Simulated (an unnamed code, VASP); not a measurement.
**One calculation of CaCl, two programs**

File INCAR:

```
SYSTEM = CaCl
PREC = Accurate ; ENCUT = 600
EDIFF = 1E-6 ; ISMEAR = 0
SIGMA = 0.1 ; LREAL = .FALSE.
LASPH = .TRUE. ; NELM = 80
ALGO = Normal ; ISIF = 3
LWAVE = .FALSE. ; LCHARG = .FALSE.
GGA = PE ; IBRION = 2
NSW = 90 ; EDIFFG = -0.04
```

KPOINTS

```
Automatic mesh
0
G
  6 6 4
  0 0 0
```

Contents of POSCAR:

```
CaCl
1.0
    4.2546761845      0.0000000000      0.0000000000
   -2.1273380922      3.6846576606      0.0000000000
    0.0000000000      0.0000000000      6.8137171859
Ca Cl
2 2
Direct
    0.3333333333      0.6666666667      0.0000000000
    0.6666666667      0.3333333333      0.5000000000
    0.3333333333      0.6666666667      0.3821000000
    0.6666666667      0.3333333333      0.8821000000
```

Input for the unnamed code:

```yaml
crystal:
  lattice:
    - [4.2546761845, 0.0, 0.0]
    - [-2.1273380922, 3.6846576606, 0.0]
    - [0.0, 0.0, 6.8137171859]
  atoms:
    - { symbol: Ca, position: [0.3333333333, 0.6666666667, 0.0] }
    - { symbol: Ca, position: [0.6666666667, 0.3333333333, 0.5] }
    - { symbol: Cl, position: [0.3333333333, 0.6666666667, 0.3821] }
    - { symbol: Cl, position: [0.6666666667, 0.3333333333, 0.8821] }
basis:
  ecutwfc: 420
kpoints:
  mp_grid: { grid: [6, 6, 4] }
hamiltonian:
  xc: pbe
scf:
  occupations: { method: gaussian, width: 0.1 }
  lower_state_search: "off"
output:
  forces: true
  stress: true
  eigenvalues: true
relax:
  adjacent_minimum: "off"
  f_tol: 0.04
  max_steps: 70
  cell: { stress_tol: 0.4 }
```

Alike in both runs: task relaxation of cell and atoms; functional PBE; k mesh 6 × 6 × 4; occupations gaussian, width 0.1 eV; no spin polarisation.

```csv
,VASP,unnamed code
version,VASP 6.6.1,unnamed code
potentials or method,"VASP PAW PBE potentials, release 64 (Ca_sv, Cl), cutoff 600 eV","scalar-relativistic, plane waves, PAW"
valence electrons in the cell,34,34
```

|  | VASP | unnamed code | unnamed code less VASP |
| --- | --- | --- | --- |
| gap on the k mesh at the Fermi level, each at its own relaxed structure (eV) | none | none | - |
| relaxed volume (Å³/atom) | 34.23 | 34.05 | -0.186 |
| relaxed cell length with the largest relative difference (Å) | 7.491 | 7.403 | -0.0882 |

A gap of «none» marks a metal or a gap that the smearing closes.

Noted on VASP's run: the volume moved by over 15 %.

How long it took:

- unnamed code: 31 s of wall time on 1 thread of an Arm Neoverse V1, started by `dft run input.yaml --threads 1 --pin off --max-ram 2560MiB --backend cpu --events-out ev --progress --plain --runs-dir out`.

Each run was timed once on a shared host, so it is rough. The unnamed code's time covers its whole relaxation, of 5 steps. The unnamed code was a development build.
